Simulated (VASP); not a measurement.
# Al3N in VASP: notebook, part 2 of 2

VASP 6.6.1.

## Step 3: Single point, PBE, collinear spin, ferromagnetic start

File INCAR:

```
SYSTEM = Al3N
ALGO = Normal ; DIPOL = 0.5 0.5 0.332
EDIFF = 1E-6 ; ENCUT = 520
GGA = PE ; IDIPOL = 3
ISIF = 2 ; ISMEAR = 0
ISPIN = 2 ; LASPH = .TRUE.
LCHARG = .FALSE. ; LDIPOL = .TRUE.
LORBIT = 11 ; LREAL = .FALSE.
LWAVE = .FALSE. ; MAGMOM = 0 0 0 3
NBANDS = 19 ; NELM = 150
PREC = Accurate ; SIGMA = 0.1
```

File KPOINTS:

```
k-points
0
G
  9 9 1
  0 0 0
```

File POSCAR:

```
Al3N
1.0
    2.8567582918      0.0000000000      0.0000000000
    0.0000000000      2.8567582918      0.0000000000
    0.0000000000      0.0000000000     21.1746954317
Al N
3 1
Direct
    0.5000000000      0.5000000000      0.1889047242
    0.0000000000      0.0000000000      0.2873641967
    0.5000000000      0.5000000000      0.3860596464
    0.5000000000      0.6666666667      0.4644551070
```

Potentials or basis: VASP PAW PBE potentials, release 64 (Al, N).

On the command line:

```
$ cat potpaw_PBE.64/Al/POTCAR potpaw_PBE.64/N/POTCAR > POTCAR
$ mpirun -np 1 vasp_std > vasp.out
```

OUTCAR:

```text
SYSTEM = Al3N
   EDIFF = 1E-6
   ENCUT = 520
   GGA = PE
   ISIF = 2
   ISMEAR = 0
   ISPIN = 2
   LASPH = .TRUE.
   LORBIT = 11
   LREAL = .FALSE.
   NELM = 150
   PREC = Accurate

 ion  position               nearest neighbor table
   1  0.500  0.500  0.189-   2 2.90   2 2.90   2 2.90   2 2.90
   2  0.000  0.000  0.287-   1 2.90   1 2.90   1 2.90   1 2.90   3 2.91   3 2.91   3 2.91   3 2.91

   3  0.500  0.500  0.386-   4 1.73   2 2.91   2 2.91   2 2.91   2 2.91
   4  0.500  0.667  0.464-   3 1.73

  LATTYP: Found a simple tetragonal cell.
 ALAT       =     2.8567582918
 C/A-ratio  =     7.4121410595

  Lattice vectors:

 A1 = (   2.8567582918,   0.0000000000,   0.0000000000)
 A2 = (   0.0000000000,   2.8567582918,   0.0000000000)
 A3 = (   0.0000000000,   0.0000000000,  21.1746954317)

Analysis of symmetry for initial positions (statically):
=====================================================================
 Subroutine PRICEL returns:
 Original cell was already a primitive cell.

 Routine SETGRP: Setting up the symmetry group for a
 simple tetragonal supercell.

 Subroutine GETGRP returns: Found  2 space group operations
 (whereof  2 operations were pure point group operations)
 out of a pool of 16 trial point group operations.

The static configuration has the point symmetry C_1h.

Analysis of symmetry for dynamics (positions and initial velocities):
=====================================================================
 Subroutine PRICEL returns:
 Original cell was already a primitive cell.

 Routine SETGRP: Setting up the symmetry group for a
 simple tetragonal supercell.

 Subroutine GETGRP returns: Found  2 space group operations
 (whereof  2 operations were pure point group operations)
 out of a pool of 16 trial point group operations.

The dynamic configuration has the point symmetry C_1h.

Analysis of structural, dynamic, and magnetic symmetry:
[... 172 lines left out ...]
 Fermi energy:        -1.8967563738

 spin component 1

 k-point     1 :       0.0000    0.0000    0.0000
  band No.  band energies     occupation
      1     -15.5106      1.00000
      2     -12.0656      1.00000
      3      -9.6271      1.00000
      4      -6.1604      1.00000
      5      -3.7366      1.00000
      6      -1.2552      0.00000
[... 505 lines left out ...]
      6      -3.0671      1.00000
[... 11 lines left out ...]
     18       6.9439      0.00000
     19       7.3363      0.00000

 [... further k-points ...]

 spin component 2

 k-point     1 :       0.0000    0.0000    0.0000
  band No.  band energies     occupation
      1     -15.5106      1.00000
      2     -12.0656      1.00000
      3      -9.6271      1.00000
      4      -6.1604      1.00000
      5      -3.7366      1.00000
      6      -1.2552      0.00000
[... 505 lines left out ...]
      6      -3.0672      1.00000
[... 11 lines left out ...]
     18       6.9427      0.00000
     19       7.3285      0.00000

 [... further k-points ...]

------------------------ aborting loop because EDIFF is reached ----------------------------------------

 vacuum level on the upper side and lower side of the slab       (xc-potential included)         2.142        -2.146

  FORCE on cell =-STRESS in cart. coord.  units (eV):
  Direction    XX          YY          ZZ          XY          YZ          ZX
  --------------------------------------------------------------------------------------
  -------------------------------------------------------------------------------------
  Total       -2.4959201     -2.4822574      2.9179856      0.0000000      1.7307760      0.0000000
  in kB      -23.1407320    -23.0140597     27.0538803      0.0000000     16.0467570      0.0000000
  external PRESSURE =      -6.3669705 kB  Pullay stress =       0.0000000 kB

 VOLUME and BASIS-vectors are now :
 -----------------------------------------------------------------------------
  energy-cutoff  :      520.00
  volume of cell :      172.81
      direct lattice vectors                 reciprocal lattice vectors
     2.856758292  0.000000000  0.000000000     0.350047116  0.000000000  0.000000000
     0.000000000  2.856758292  0.000000000     0.000000000  0.350047116  0.000000000
     0.000000000  0.000000000 21.174695432     0.000000000  0.000000000  0.047226181

 POSITION                                       TOTAL-FORCE (eV/Angst)
 -----------------------------------------------------------------------------------
      1.42838      1.42838      4.00000         0.000000      0.002329     -0.103702
      0.00000      0.00000      6.08485         0.000000      0.084260      0.182281
      1.42838      1.42838      8.17470         0.000000     -1.241092     -1.801024
      1.42838      1.90451      9.83470         0.000000      1.154503      1.722445
 -----------------------------------------------------------------------------------
    total drift:                                0.000000     -0.000231     -0.000254

  FREE ENERGIE OF THE ION-ELECTRON SYSTEM (eV)
  ---------------------------------------------------
  free  energy   TOTEN  =       -15.2998555498 eV

  energy  without entropy=      -15.2913024671  energy(sigma->0) =      -15.29557901

 vacuum level on the upper side and lower side of the slab         6.719         2.320

 total charge

# of ion       s       p       d       tot
------------------------------------------
    1        0.476   0.285   0.000   0.761
    2        0.426   0.336   0.000   0.762
    3        0.444   0.392   0.000   0.836
    4        1.366   2.054   0.000   3.420
--------------------------------------------------
tot          2.712   3.067   0.000   5.779

 magnetization (x)

# of ion       s       p       d       tot
------------------------------------------
    1        0.000  -0.000   0.000  -0.000
    2        0.000  -0.000   0.000  -0.000
    3        0.000  -0.000   0.000   0.000
    4        0.000  -0.000   0.000  -0.000
--------------------------------------------------
tot          0.000  -0.000   0.000  -0.000
```

OSZICAR:

```text
N       E                     dE             d eps       ncg     rms          rms(c)
DAV:   1     0.518740197871E+02    0.51874E+02   -0.43020E+03  1900   0.511E+02
DAV:   2    -0.782288157858E+01   -0.59697E+02   -0.53320E+02  2630   0.106E+02
DAV:   3    -0.158118498952E+02   -0.79890E+01   -0.77026E+01  2341   0.360E+01
[... 36 lines left out ...]
DAV:  40    -0.152998486435E+02   -0.20916E-04   -0.28149E-05  2081   0.225E-02    0.121E-02
DAV:  41    -0.152998506739E+02   -0.20305E-05   -0.77084E-07  1931   0.607E-03    0.109E-02
DAV:  42    -0.152998528035E+02   -0.21296E-05   -0.12169E-06  1944   0.480E-03    0.805E-03
DAV:  43    -0.152998551304E+02   -0.23268E-05   -0.55927E-06  2084   0.976E-03    0.152E-03
DAV:  44    -0.152998555498E+02   -0.41941E-06   -0.53140E-07  1827   0.365E-03
   1 F= -.15299856E+02 E0= -.15295579E+02  d E =-.855308E-02  mag=     0.0000
```

stdout:

```text
POSCAR found type information on POSCAR AlN
 POSCAR found :  2 types and       4 ions
 scaLAPACK will be used
 LDA part: xc-table for (Slater+PW92), standard interpolation
 POSCAR, INCAR and KPOINTS ok, starting setup
 FFT: planning ... GRIDC
 FFT: planning ... GRID_SOFT
 FFT: planning ... GRID
 WAVECAR not read
 entering main loop
```

It took 4 min on 1 thread of Intel Xeon 6975P-C (Granite Rapids), shared host; peak memory 0.42 GiB.

Results:

| Item | Value |
| --- | --- |
| Free energy | -15.2999 eV |
| Largest force | 2.187 eV/Å |
| Band gap on the k mesh | zero (filled and empty bands overlap) |
| Net moment | 0.00 μB per cell |
| Valence electrons inside the program's atomic spheres | Al 0.76, 0.84 (each value once); N 3.42 |

Forces in eV/Å, atoms in the order of the input:
```
Al   0.000  0.002 -0.104
Al   0.000  0.084  0.182
Al   0.000 -1.241 -1.801
N    0.000  1.155  1.722
```

## Step 4: Single point, PBE, collinear spin, ferromagnetic start

File INCAR:

```
  ALGO = Normal
  DIPOL = 0.5 0.5 0.341
  EDIFF = 1E-6
  ENCUT = 520
  GGA = PE
  IDIPOL = 3
  ISIF = 2
  ISMEAR = 0
  ISPIN = 2
  LASPH = T
  LCHARG = T
  LDIPOL = T
  LELF = T
  LORBIT = 11
  LREAL = F
  LVACPOTAV = T
  LVHAR = T
  LWAVE = F
  MAGMOM = 0 0 0 3
  NBANDS = 19
  NELM = 150
  PREC = Accurate
  SIGMA = 0.1
```

File KPOINTS:

```
k-points
0
Gamma
  9 9 1
```

POSCAR: that of step 3 with these lines changed.

```diff
@@ -11,2 +11,2 @@
     0.5000000000      0.5000000000      0.3860596464
-    0.5000000000      0.6666666667      0.4644551070
+    0.5000000000      0.6666666667      0.5027083136
```

On the command line:

```
$ cat potpaw_PBE.64/Al/POTCAR potpaw_PBE.64/N/POTCAR > POTCAR
$ mpirun -np 1 vasp_std > vasp.out
```

It took 2.4 min on 1 thread of Intel Xeon 6975P-C (Granite Rapids), shared host; peak memory 0.41 GiB.

The run converged. Its results:

```
Free energy                                           : -13.9129 eV
Largest force                                         : 1.612 eV/Å
Net moment                                            : 2.25 μB per cell
Site moments                                          : Al -0.01, -0.03 (each value once); N +1.61 μB
Valence electrons inside the program's atomic spheres : Al 0.76, 0.75, 0.74; N 3.30
```

Forces in eV/Å, atoms in the order of the input:
```
Al   0.000 -0.001 -0.192
Al   0.000  0.006  0.128
Al   0.000  0.155  1.604
N    0.000 -0.161 -1.541
```

Levels at points of the mesh, in eV from the Fermi level:
Spin up:
| k point | band 6 | band 7 | band 8 | band 9 | band 10 | band 11 |
| --- | --- | --- | --- | --- | --- | --- |
| (0.00, 0.00, 0.00) | -0.57 | -0.57 | -0.41 | 2.95 | 4.54 | 5.92 |
Spin down:
```
           k point  band 3  band 4  band 5  band 6  band 7  band 8  band 9  band 10
(0.00, 0.00, 0.00)   -8.03   -4.78   -1.95    0.77    3.16    3.39    3.43     4.66
```

## Step 5: The runs side by side

```csv
cell,gap on the mesh (eV),moment (μB),largest force (eV/Å)
"as given, atomic positions A",none,2.92,0.22
"as given, atomic positions B",none,0.00,2.19
"as given, atomic positions C",none,2.25,1.61
```

Alike in all rows: task single point; level PBE; potentials or basis VASP PAW PBE potentials, release 64 (Al, N); spin collinear, ferromagnetic start; k mesh 9 × 9 × 1; cutoff (eV) 520; smearing gaussian 0.1 eV.

Absolute energies hang on the potentials; compare differences alone.
